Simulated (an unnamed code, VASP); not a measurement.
# One calculation of SiGe, two programs

File INCAR:

```
SYSTEM = SiGe
  PREC = Accurate
  ENCUT = 520
  EDIFF = 1E-6
  ISMEAR = 0
  SIGMA = 0.03
  LREAL = .False.
  LASPH = .True.
  NELM = 100
  ALGO = Normal
  ISIF = 2
  LWAVE = .False.
  LCHARG = .True.
  LELF = .True.
  LVHAR = .True.
  NBANDS = 26
```

The input KPOINTS:

```
Automatic mesh
0
Gamma
  12 12 6
  0 0 0
```

Contents of POSCAR:

```
SiGe
1.0
    3.8694935620      0.0000000000      0.0000000000
   -1.9347467810      3.3510797245      0.0000000000
    0.0000000000      0.0000000000      6.3947485195
Si Ge
2 2
Direct
    0.6666666667      0.3333333333      0.8745031008
    0.3333333333      0.6666666667      0.3745031008
    0.6666666667      0.3333333333      0.5239526465
    0.3333333333      0.6666666667      0.0239526465
```

Input for the unnamed code:

```yaml
crystal:
  lattice:
    - [3.869493562, 0.0, 0.0]
    - [-1.934746781, 3.3510797245, 0.0]
    - [0.0, 0.0, 6.3947485195]
  atoms:
    - { symbol: Si, position: [0.6666666667, 0.3333333333, 0.8745031008] }
    - { symbol: Si, position: [0.3333333333, 0.6666666667, 0.3745031008] }
    - { symbol: Ge, position: [0.6666666667, 0.3333333333, 0.5239526465] }
    - { symbol: Ge, position: [0.3333333333, 0.6666666667, 0.0239526465] }
basis:
  ecutwfc: 420
kpoints:
  mp_grid: { grid: [12, 12, 6] }
hamiltonian:
  xc: lda
  pseudopotentials: { kind: paw, paw: { folder: soft_1 } }
scf:
  occupations: { method: gaussian, width: 0.03 }
output:
  forces: true
  stress: true
  eigenvalues: true
```

Alike in both runs: task single point; functional LDA; k mesh 12 × 12 × 6; occupations gaussian, width 0.03 eV; no spin polarisation.

```csv
,VASP,unnamed code
version,VASP 6.6.1,unnamed code
potentials or method,"VASP PAW LDA potentials, release 64 (Si, Ge_d), cutoff 520 eV","scalar-relativistic, plane waves, PAW"
valence electrons in the cell,36,36
```

VASP gave:

| Quantity | Value |
| --- | --- |
| gap on the k mesh at the Fermi level (eV) | none |
| pressure (GPa) | 0.7 |
| traceless stress, the component that is largest in VASP (GPa) | 7.33 |
| rms of the force components (eV/Å) | 1.301 |

Problem. Estimate the unnamed code's values.

Solution. gap on the k mesh at the Fermi level (eV): none; pressure (GPa): 0.7; traceless stress, the component that is largest in VASP (GPa): 7.31; rms of the force components (eV/Å): 1.300.

LDA's correlation is that of Perdew and Zunger in VASP and of Perdew and Wang (1992) in the unnamed code. Atom by atom the forces differ by 0.001 eV/Å (rms over components). A gap of «none» marks a metal or a gap that the smearing closes.

Time and hardware:

|  | unnamed code | VASP |
| --- | --- | --- |
| wall time | 22 s | not given |
| run on | 1 thread | 1 core |
| processor | Arm Neoverse N1 | AMD EPYC 7R43 (Zen 3) |
| launch command | `dft run input.yaml --threads 1 --pin off --max-ram 2048MiB --backend cpu --events-out ev --progress --plain --runs-dir out` | `mpirun -np 1 vasp_std > vasp.out` |

Each time is that of a single run on a host shared with other jobs, which can slow it. A run may also have computed things that aren't shown. The unnamed code was a development build.
